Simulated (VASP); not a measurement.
# Co2HgSe2 (I4/mmm) in VASP: notebook, part 2 of 2

VASP 6.6.1.

**3. Single point, PBE**

Input file INCAR:

```
SYSTEM = Co2HgSe2
  PREC = Accurate
  ENCUT = 520
  EDIFF = 1E-7
  ISMEAR = -1
  SIGMA = 0.0167
  LREAL = .False.
  LASPH = .True.
  NELM = 60
  ALGO = Normal
  ISIF = 2
  LWAVE = .False.
  LCHARG = .False.
  GGA = PE
  NBANDS = 29
```

Input file KPOINTS:

```
Automatic mesh
0
Gamma
  5 5 5
  0 0 0
```

Input file POSCAR:

```
Co2HgSe2
1.0
    0.0000000000      3.6362510092     -0.0000001384
    3.6362510092      0.0000000000     -0.0000001384
    1.8181251694      1.8181251694     -8.8032106838
Hg Se Co
1 2 2
Direct
    0.0000000000      0.0000000000      0.0000000000
    0.3311405807      0.3311405807      0.3377188387
    0.6688594193      0.6688594193      0.6622811613
    0.7500000000      0.2500000000      0.5000000000
    0.2500000000      0.7500000000      0.5000000000
```

Potentials or basis: VASP PAW PBE potentials, release 64 (Hg, Se, Co).

Command:

```bash
> cat potpaw_PBE.64/Hg/POTCAR potpaw_PBE.64/Se/POTCAR potpaw_PBE.64/Co/POTCAR > POTCAR
> mpirun -np 1 vasp_std > vasp.out
```

OUTCAR:

```text
SYSTEM = Co2HgSe2
   PREC = Accurate
   ENCUT = 520
   EDIFF = 1E-7
   ISMEAR = -1
   LREAL = .False.
   LASPH = .True.
   NELM = 60
   ISIF = 2
   GGA = PE

 ion  position               nearest neighbor table
   1  0.000  0.000  0.000-
   2  0.331  0.331  0.338-   4 2.31   5 2.31   5 2.31   4 2.31
   3  0.669  0.669  0.662-   4 2.31   5 2.31   5 2.31   4 2.31
   4  0.750  0.250  0.500-   2 2.31   3 2.31   2 2.31   3 2.31   5 2.57   5 2.57   5 2.57   5 2.57

   5  0.250  0.750  0.500-   2 2.31   3 2.31   2 2.31   3 2.31   4 2.57   4 2.57   4 2.57   4 2.57

  LATTYP: Found a body centered tetragonal cell.
 ALAT       =     3.6362510092
 C/A-ratio  =     4.8419157661

  Lattice vectors:

 A1 = (  -1.8181251694,   1.8181258398,   8.8032105454)
 A2 = (   1.8181258398,  -1.8181251694,   8.8032105454)
 A3 = (   1.8181251694,   1.8181251694,  -8.8032106838)

Analysis of symmetry for initial positions (statically):
=====================================================================
 Subroutine PRICEL returns:
 Original cell was already a primitive cell.

[... 167 lines left out ...]
 E-fermi :   3.2759     XC(G=0):  -9.3761

 val. band max:        3.1926623619   @ k =  -0.4000   0.2000   0.0000
 cond. band min:       3.2806060836   @ k =   0.0000   0.0000   0.2000
 fundamental gap:      0.0879437217
 Fermi energy:         3.2758925349

 k-point     1 :       0.0000    0.0000    0.0000
  band No.  band energies     occupation
      1     -11.5983      2.00000
      2     -10.6765      2.00000
      3      -2.9085      2.00000
      4      -2.8056      2.00000
      5      -2.6433      2.00000
      6      -2.3181      2.00000
[... 565 lines left out ...]
     28       9.2300      0.00000
     29       9.8407      0.00000

------------------------ aborting loop because EDIFF is reached ----------------------------------------

  FORCE on cell =-STRESS in cart. coord.  units (eV):
  Direction    XX          YY          ZZ          XY          YZ          ZX
  --------------------------------------------------------------------------------------
  -------------------------------------------------------------------------------------
  Total        0.0420310      0.0420310      0.0570784      0.0000000      0.0000000      0.0000000
  in kB        0.5785371      0.5785371      0.7856576      0.0000000      0.0000000      0.0000000
  external PRESSURE =       0.6475773 kB  Pullay stress =       0.0000000 kB

 VOLUME and BASIS-vectors are now :
 -----------------------------------------------------------------------------
  energy-cutoff  :      520.00
  volume of cell :      116.40
      direct lattice vectors                 reciprocal lattice vectors
     0.000000000  3.636251009 -0.000000138     0.000000002  0.275008520  0.056797450
     3.636251009  0.000000000 -0.000000138     0.275008520  0.000000002  0.056797450
     1.818125169  1.818125169 -8.803210684    -0.000000004 -0.000000004 -0.113594920

 POSITION                                       TOTAL-FORCE (eV/Angst)
 -----------------------------------------------------------------------------------
      0.00000      0.00000      0.00000         0.000000     -0.000000      0.000000
      1.81813      1.81813     -2.97301         0.000000      0.000000      0.020920
      3.63625      3.63625     -5.83020        -0.000000     -0.000000     -0.020920
      1.81813      3.63625     -4.40161        -0.000000     -0.000000     -0.000000
      3.63625      1.81813     -4.40161         0.000000      0.000000      0.000000
 -----------------------------------------------------------------------------------
    total drift:                                0.000000      0.000000     -0.000000

  FREE ENERGIE OF THE ION-ELECTRON SYSTEM (eV)
  ---------------------------------------------------
  free  energy   TOTEN  =       -22.3089528868 eV

  energy  without entropy=      -22.3077705527  energy(sigma->0) =      -22.30836172
```

OSZICAR:

```text
N       E                     dE             d eps       ncg     rms          rms(c)
DAV:   1     0.330994718764E+03    0.33099E+03   -0.18611E+04  1044   0.143E+03
DAV:   2     0.672316264798E+01   -0.32427E+03   -0.30872E+03  1064   0.331E+02
DAV:   3    -0.232412336890E+02   -0.29964E+02   -0.29015E+02  1240   0.115E+02
DAV:   4    -0.241802206687E+02   -0.93899E+00   -0.93520E+00  1199   0.199E+01
DAV:   5    -0.241985584121E+02   -0.18338E-01   -0.18335E-01  1269   0.302E+00    0.151E+01
DAV:   6    -0.270749613217E+02   -0.28764E+01   -0.33328E+01  1276   0.743E+01    0.200E+01
DAV:   7    -0.223191692142E+02    0.47558E+01   -0.26107E+01  1272   0.740E+01    0.456E+00
DAV:   8    -0.223449750487E+02   -0.25806E-01   -0.14972E+00  1122   0.654E+00    0.194E+00
DAV:   9    -0.223096890735E+02    0.35286E-01   -0.12049E-01  1285   0.438E+00    0.412E-01
DAV:  10    -0.223089877725E+02    0.70130E-03   -0.17112E-02  1094   0.801E-01    0.291E-01
DAV:  11    -0.223089826780E+02    0.50945E-05   -0.12634E-03  1357   0.284E-01    0.113E-01
DAV:  12    -0.223089555143E+02    0.27164E-04   -0.36329E-04  1243   0.186E-01    0.445E-02
DAV:  13    -0.223089543320E+02    0.11823E-05   -0.14943E-04  1573   0.128E-01    0.300E-02
DAV:  14    -0.223089513625E+02    0.29695E-05   -0.32337E-05  1188   0.357E-02    0.744E-03
DAV:  15    -0.223089529361E+02   -0.15736E-05   -0.26104E-06  1177   0.943E-03    0.501E-03
DAV:  16    -0.223089532631E+02   -0.32701E-06   -0.16812E-06  1561   0.120E-02    0.309E-03
DAV:  17    -0.223089529858E+02    0.27728E-06   -0.25507E-07  1076   0.480E-03    0.115E-03
DAV:  18    -0.223089528868E+02    0.99052E-07   -0.78495E-08   696   0.194E-03
   1 F= -.22308953E+02 E0= -.22308362E+02  d E =-.118233E-02
```

It took 39 s on 1 thread of Intel Xeon 6975P-C (Granite Rapids), shared host; peak memory 0.25 GiB.

Results:

| Quantity | Value |
| --- | --- |
| Free energy | -22.3090 eV |
| Pressure | 0.1 GPa |
| Largest force | 0.021 eV/Å |
| Band gap on the k mesh | zero (bands 21 and 22 overlap by 1.12 eV) |

Forces in eV/Å, atoms in the order of the input:
```
Hg   0.000  0.000  0.000
Se   0.000  0.000  0.021
Se   0.000  0.000 -0.021
Co   0.000  0.000  0.000
Co   0.000  0.000  0.000
```

Caveat: spin-orbit coupling is left out, which moves the levels of the heavy elements; the run has no spin polarisation.

**4. Single point, PBE+U**

This run uses another cell than the first one, of 23.00 Å³/atom.

Input file INCAR:

```
SYSTEM = Co2HgSe2
ALGO = Normal
EDIFF = 1E-7
ENCUT = 520
GGA = PE
ISIF = 2
ISMEAR = -1
LASPH = .True.
LCHARG = .False.
LDAU = .True.
LDAUJ = 0 0 0
LDAUL = -1 -1 2
LDAUPRINT = 1
LDAUTYPE = 2
LDAUU = 0 0 1
LMAXMIX = 4
LREAL = .False.
LWAVE = .False.
NBANDS = 29
NELM = 150
PREC = Accurate
SIGMA = 0.005
```

Input file KPOINTS:

```
k-points
0
Gamma
  5 5 5
  0 0 0
```

Input file POSCAR:

```
Co2HgSe2
1.0
    0.0000000000      3.6315195443     -0.0000001383
    3.6315195443      0.0000000000     -0.0000001383
    1.8157594402      1.8157594402     -8.7207362549
Hg Se Co
1 2 2
Direct
    0.0000000000      0.0000000000      0.0000000000
    0.3317987697      0.3317987697      0.3364024606
    0.6682012303      0.6682012303      0.6635975394
    0.7500000000      0.2500000000      0.5000000000
    0.2500000000      0.7500000000      0.5000000000
```

Command:

```bash
> cat potpaw_PBE.64/Hg/POTCAR potpaw_PBE.64/Se/POTCAR potpaw_PBE.64/Co/POTCAR > POTCAR
> mpirun -np 1 vasp_std > vasp.out
```

Run time: 42 s. Hardware: 1 thread of Intel Xeon 6975P-C (Granite Rapids), shared host; peak memory 0.25 GiB.

It converged, with:

| Property | Result |
| --- | --- |
| Free energy | -20.4535 eV |
| Pressure | -0.3 GPa |
| Largest force | 0.055 eV/Å |
| Band gap on the k mesh | zero (bands 21 and 22 overlap by 1.17 eV) |

Forces in eV/Å, atoms in the order of the input:
```
Hg   0.000  0.000  0.000
Se   0.000  0.000 -0.055
Se   0.000  0.000  0.055
Co   0.000  0.000  0.000
Co   0.000  0.000  0.000
```

Stress tensor (GPa, compression positive):
```
-0.31  0.00  0.00
 0.00 -0.31  0.00
 0.00  0.00 -0.17
```

Levels at points of the mesh, in eV from the Fermi level:
```tsv
k point	band 16	band 17	band 18	band 19	band 20	band 21	band 22	band 23	band 24	band 25
(0.00, 0.00, 0.00)	-1.51	-1.25	-0.84	-0.55	-0.55	-0.48	0.00	1.55	1.55	3.34
```

Eigenvalues of the final occupation matrices:
| site | spin | trace | eigenvalues |
| --- | --- | --- | --- |
| site 4 d | 1 | 3.75 | 0.66 0.75 0.75 0.77 0.83 |
| site 4 d | 2 | 3.75 | 0.66 0.75 0.75 0.77 0.83 |
| site 5 d | 1 | 3.75 | 0.66 0.75 0.75 0.77 0.83 |
| site 5 d | 2 | 3.75 | 0.66 0.75 0.75 0.77 0.83 |

Caveat: spin-orbit coupling is left out, which moves the levels of the heavy elements; the run has no spin polarisation; U without spin polarisation on a metal has little footing.

**5. The runs side by side**

```tsv
level	U	cell	smearing	gap on the mesh (eV)	pressure (GPa)	largest force (eV/Å)
PBE	-	a = 3.636, b = 3.636, c = 9.178 Å, angles 78.6, 78.6, 90.0°, 5 atoms, atomic positions A	fermi-dirac 0.0167 eV	none	0.1	0.02
PBE	-	a = 3.636, b = 3.636, c = 9.171 Å, angles 78.6, 78.6, 90.0°, 5 atoms, atomic positions B	fermi-dirac 0.0167 eV	none	0.1	0.02
PBE+U	Co d U = 1.0 eV	a = 3.632, b = 3.632, c = 9.091 Å, angles 78.5, 78.5, 90.0°, 5 atoms, atomic positions C	fermi-dirac 0.005 eV	none	-0.3	0.06
```

Alike in all rows: task single point; potentials or basis VASP PAW PBE potentials, release 64 (Hg, Se, Co); no spin polarisation; k mesh 5 × 5 × 5; cutoff (eV) 520.

Caveats: spin-orbit coupling is left out, which moves the levels of the heavy elements; the run has no spin polarisation; U without spin polarisation on a metal has little footing (at least some runs).

Absolute energies hang on the potentials; compare differences alone.

The gap in the log of VASP goes by the Fermi energy; the results here count the filled bands.